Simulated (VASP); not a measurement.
# HfTe2H in VASP: further runs

The runs below take HfTe2H through single point, with PBE+D3(BJ).

Program: VASP 6.6.1. These are calculated values, not measurements. Logs are shortened: lines on timing, memory, paths and dates and some standing lists are left out, and cuts for length are marked.

## (1) The cell of the first run

The cell holds a slab with vacuum, 4 atoms: a = 3.905 Å, b = 3.905 Å, c = 20.890 Å, α = 90.00°, β = 90.00°, γ = 120.00°.

## (2) Single point, PBE+D3(BJ), collinear spin

Contents of INCAR:

```
SYSTEM = HfTe2H
PREC = Accurate
ENCUT = 400
EDIFF = 1E-6
ISMEAR = 0
SIGMA = 0.1
LREAL = .False.
LASPH = .True.
NELM = 200
ALGO = Normal
ISIF = 2
LWAVE = .False.
LCHARG = .True.
ISPIN = 2
MAGMOM = 0 0 0 1
LORBIT = 11
LMAXMIX = 4
LDIPOL = .True.
IDIPOL = 3
DIPOL = 0.5 0.5 0.338
GGA = PE
IVDW = 12
LELF = .True.
LVHAR = .True.
LVACPOTAV = .True.
NBANDS = 24
GGA_COMPAT = .False.
NELMDL = -8
```

Contents of KPOINTS:

```
regular mesh
0
Gamma
  9 9 1
  0 0 0
```

Contents of POSCAR:

```
HfTe2H
1.0
    3.9048266016      0.0000000000      0.0000000000
   -1.9524133008      3.3816790344      0.0000000000
    0.0000000000      0.0000000000     20.8899903394
Hf Te H
1 2 1
Direct
    0.0000000000      0.0000000000      0.2774053542
    0.3333333333      0.6666666667      0.3633314432
    0.6666666667      0.3333333333      0.1914792652
    0.6666666667      0.8333333333      0.5213018370
```

Potentials or basis: VASP PAW PBE potentials, release 64 (Hf_pv, Te, H).

Launch:

```sh
cat potpaw_PBE.64/Hf_pv/POTCAR potpaw_PBE.64/Te/POTCAR potpaw_PBE.64/H/POTCAR > POTCAR
mpirun -np 1 vasp_std > vasp.out
```

OUTCAR:

```text
SYSTEM = HfTe2H
   PREC = Accurate
   ENCUT = 400
   EDIFF = 1E-6
   ISMEAR = 0
   LREAL = .False.
   LASPH = .True.
   NELM = 200
   ISIF = 2
   ISPIN = 2
   LORBIT = 11
   GGA = PE
   IVDW = 12
   NELMDL = -8
 IVDW          = 12

 ion  position               nearest neighbor table
   1  0.000  0.000  0.277-   3 2.88   2 2.88   3 2.88   2 2.88   3 2.88   2 2.88
   2  0.333  0.667  0.363-   1 2.88   1 2.88   1 2.88
   3  0.667  0.333  0.191-   1 2.88   1 2.88   1 2.88
   4  0.667  0.833  0.521-

  LATTYP: Found a hexagonal cell.
 ALAT       =     3.9048266016
 C/A-ratio  =     5.3497869357

  Lattice vectors:

 A1 = (   3.9048266016,   0.0000000000,   0.0000000000)
 A2 = (  -1.9524133008,   3.3816790344,   0.0000000000)
 A3 = (   0.0000000000,   0.0000000000,  20.8899903394)

Analysis of symmetry for initial positions (statically):
=====================================================================
 Subroutine PRICEL returns:
 Original cell was already a primitive cell.

 Routine SETGRP: Setting up the symmetry group for a
 hexagonal supercell.

 Subroutine GETGRP returns: Found  2 space group operations
 (whereof  2 operations were pure point group operations)
 out of a pool of 24 trial point group operations.

The static configuration has the point symmetry C_1h.

Analysis of symmetry for dynamics (positions and initial velocities):
=====================================================================
 Subroutine PRICEL returns:
 Original cell was already a primitive cell.

 Routine SETGRP: Setting up the symmetry group for a
 hexagonal supercell.

 Subroutine GETGRP returns: Found  2 space group operations
 (whereof  2 operations were pure point group operations)
 out of a pool of 24 trial point group operations.

The dynamic configuration has the point symmetry C_1h.

Analysis of structural, dynamic, and magnetic symmetry:
=====================================================================
 Subroutine PRICEL returns:
 Original cell was already a primitive cell.

 Routine SETGRP: Setting up the symmetry group for a
 hexagonal supercell.

 Subroutine GETGRP returns: Found  2 space group operations
 (whereof  2 operations were pure point group operations)
 out of a pool of 24 trial point group operations.

The overall configuration has the point symmetry C_1h.

 Subroutine INISYM returns: Found  2 space group operations
[... 130 lines left out ...]
   LRPA    =     F    only Hartree local field effects (RPA)
 spin polarized calculation
 Gauss-broadening in eV      SIGMA  =   0.10
  energy-cutoff  :      400.00
  volume of cell :      275.85
 maximum number of plane-waves:      5045
 NGX is ok and might be reduce to    28
   NGX = 13   NGY = 13   NGZ = 69

 dipolmoment           0.000000      0.000000     -0.000510 electrons x Angstroem

 number of electron      23.0000001 magnetization       0.9942573

 dipolmoment           0.000000      0.000000      0.004637 electrons x Angstroem

 Free energy of the ion-electron system (eV)
  ---------------------------------------------------
  ext. energy  EPLUGINS =         0.00000000
  ---------------------------------------------------
  free energy    TOTEN  =       -19.77358342 eV

  energy without entropy =      -19.76595707  energy(sigma->0) =      -19.76977024

 E-fermi :  -1.3461     XC(G=0):  -3.9489

 val. band max:       -1.3471061500   @ k =   0.0000   0.4444   0.0000
 cond. band min:      -1.3389225367   @ k =   0.4444  -0.0000   0.0000
 fundamental gap:      0.0081836134
 Fermi energy:        -1.3461365300

 spin component 1

 k-point     1 :       0.0000    0.0000    0.0000
  band No.  band energies     occupation
      1     -32.8136      1.00000
      2     -32.8134      1.00000
      3     -32.8086      1.00000
      4     -13.3428      1.00000
      5     -12.3601      1.00000
      6      -5.9471      1.00000
[... 613 lines left out ...]
     22       6.0219      0.00000
     23       6.2535      0.00000

 [... further k-points ...]

 spin component 2

 k-point     1 :       0.0000    0.0000    0.0000
  band No.  band energies     occupation
      1     -32.8121      1.00000
      2     -32.8116      1.00000
      3     -32.8082      1.00000
      4     -13.3391      1.00000
      5     -12.3572      1.00000
      6      -5.9057      1.00000
[... 613 lines left out ...]
     22       6.3758      0.00000
     23       6.7395      0.00000

 [... further k-points ...]

 [bands above 23 left out]

------------------------ aborting loop because EDIFF is reached ----------------------------------------

 Edisp (eV)   -0.95609

 E8    (eV) :    -0.4766

  FORCE on cell =-STRESS in cart. coord.  units (eV):
  Direction    XX          YY          ZZ          XY          YZ          ZX
  --------------------------------------------------------------------------------------
  -------------------------------------------------------------------------------------
  Total      -0.08361    -0.08215    -0.36055    -0.00127     0.00817     0.01415
  in kB      -0.48562    -0.47712    -2.09415    -0.00736     0.04746     0.08221
  external pressure =       -1.02 kB  Pullay stress =        0.00 kB

 VOLUME and BASIS-vectors are now :
 -----------------------------------------------------------------------------
  energy-cutoff  :      400.00
  volume of cell :      275.85
      direct lattice vectors                 reciprocal lattice vectors
     3.904826602  0.000000000  0.000000000     0.256093318  0.147855546  0.000000000
    -1.952413301  3.381679034  0.000000000     0.000000000  0.295711092  0.000000000
     0.000000000  0.000000000 20.889990339     0.000000000  0.000000000  0.047869816

 POSITION                                       TOTAL-FORCE (eV/Angst)
 -----------------------------------------------------------------------------------
      0.00000      0.00000      5.79500        -0.001037     -0.000599      0.006169
     -0.00000      2.25445      7.58999        -0.002109     -0.001218     -0.023033
      1.95241      1.12723      4.00000        -0.000346     -0.000200      0.048089
      0.97621      2.81807     10.88999         0.003492      0.002016     -0.031225
 -----------------------------------------------------------------------------------
    total drift:                                0.000059      0.000034     -0.000163

  FREE ENERGIE OF THE ION-ELECTRON SYSTEM (eV)
  ---------------------------------------------------
  free  energy   TOTEN  =       -20.7296752405 eV

  energy  without entropy=      -20.7220488931  energy(sigma->0) =      -20.72586207

 vacuum level on the upper side and lower side of the slab         3.458         3.394

 total charge

# of ion       s       p       d       tot
------------------------------------------
    1        0.302   6.408   1.455   8.165
    2        1.374   2.048   0.032   3.455
    3        1.374   2.050   0.032   3.456
    4        0.381   0.000   0.000   0.381
--------------------------------------------------
tot          3.431  10.507   1.519  15.457

 magnetization (x)

# of ion       s       p       d       tot
------------------------------------------
    1        0.000   0.001   0.002   0.003
    2        0.002   0.002   0.000   0.005
    3        0.000   0.003  -0.000   0.003
    4        0.379   0.000   0.000   0.379
--------------------------------------------------
tot          0.381   0.006   0.002   0.390
```

Wall time 14 min (1 thread of Oxide Virtual Turin-like, shared host); peak memory 0.49 GiB.

Results:

| Item | Value |
| --- | --- |
| Free energy | -20.7297 eV |
| Largest force | 0.048 eV/Å |
| Band gap on the k mesh | zero (filled and empty bands overlap) |
| Net moment | 0.99 μB per cell |
| Site moments | Hf +0.00; Te +0.01, +0.00; H +0.38 μB |
| Valence electrons inside the program's atomic spheres | Hf 8.16; Te 3.46; H 0.38 |
| Dispersion energy per atom | -0.239 eV |

Forces in eV/Å, atoms in the order of the input:
```
Hf  -0.001 -0.001  0.006
Te  -0.002 -0.001 -0.023
Te   0.000  0.000  0.048
H    0.003  0.002 -0.031
```

Levels at points of the mesh, in eV from the Fermi level:
Spin up:
| k point | band 10 | band 11 | band 12 | band 13 | band 14 | band 15 |
| --- | --- | --- | --- | --- | --- | --- |
| (0.00, 0.00, 0.00) | -1.38 | 0.53 | 0.53 | 1.02 | 1.03 | 1.03 |
Spin down:
| k point | band 7 | band 8 | band 9 | band 10 | band 11 | band 12 | band 13 | band 14 | band 15 | band 16 |
| --- | --- | --- | --- | --- | --- | --- | --- | --- | --- | --- |
| (0.00, 0.00, 0.00) | -1.89 | -1.89 | -1.55 | 0.53 | 0.53 | 0.91 | 1.03 | 1.03 | 2.35 | 4.10 |

Caveat: spin-orbit coupling is left out, which moves the levels of the heavy elements.

## (3) Single point, PBE+D3(BJ), collinear spin

Contents of INCAR:

```
SYSTEM = HfTe2H
  PREC = Accurate
  ENCUT = 400
  EDIFF = 1E-6
  ISMEAR = 0
  SIGMA = 0.1
  LREAL = .False.
  LASPH = .True.
  NELM = 200
  ALGO = Normal
  ISIF = 2
  LWAVE = .False.
  LCHARG = .False.
  ISPIN = 2
  MAGMOM = 1 3 3 1
  LORBIT = 11
  LMAXMIX = 4
  LDIPOL = .True.
  IDIPOL = 3
  DIPOL = 0.5 0.5 0.338
  GGA = PE
  IVDW = 12
  NBANDS = 24
  GGA_COMPAT = .False.
  NELMDL = -8
```

Contents of KPOINTS:

```
Automatic mesh
0
Gamma
  9 9 1
  0 0 0
```

Edit POSCAR of step 2 so:

```diff
@@ -11,2 +11,2 @@
     0.6666666667      0.3333333333      0.1914792652
-    0.6666666667      0.8333333333      0.5213018370
+    0.5000000000      1.0000000000      0.5213018370
```

Potentials or basis: VASP PAW PBE potentials, release 64 (Hf_pv, Te, H).

Launch:

```sh
cat potpaw_PBE.64/Hf_pv/POTCAR potpaw_PBE.64/Te/POTCAR potpaw_PBE.64/H/POTCAR > POTCAR
mpirun -np 1 vasp_std > vasp.out
```

Wall time 12 min (1 thread of Oxide Virtual Turin-like, shared host); peak memory 0.5 GiB.

The run converged. Its results:

```
Free energy                                           : -20.7301 eV
Largest force                                         : 0.048 eV/Å
Band gap on the k mesh                                : zero (filled and empty bands overlap)
Net moment                                            : 0.99 μB per cell
Site moments                                          : Hf +0.00; Te +0.01, +0.00; H +0.38 μB
Valence electrons inside the program's atomic spheres : Hf 8.16; Te 3.46; H 0.38
Dispersion energy per atom                            : -0.239 eV
```

Forces in eV/Å, atoms in the order of the input:
```
Hf   0.000 -0.001  0.007
Te   0.000 -0.003 -0.023
Te   0.000 -0.001  0.048
H    0.000  0.005 -0.033
```

Levels at points of the mesh, in eV from the Fermi level:
Spin up:
| k point | band 9 | band 10 | band 11 | band 12 | band 13 | band 14 | band 15 | band 16 |
| --- | --- | --- | --- | --- | --- | --- | --- | --- |
| (0.00, 0.00, 0.00) | -1.89 | -1.39 | 0.53 | 0.53 | 1.02 | 1.03 | 1.03 | 4.04 |
Spin down:
| k point | band 7 | band 8 | band 9 | band 10 | band 11 | band 12 | band 13 | band 14 | band 15 | band 16 |
| --- | --- | --- | --- | --- | --- | --- | --- | --- | --- | --- |
| (0.00, 0.00, 0.00) | -1.89 | -1.89 | -1.55 | 0.53 | 0.53 | 0.90 | 1.03 | 1.03 | 2.35 | 4.11 |

Caveat: spin-orbit coupling is left out, which moves the levels of the heavy elements.
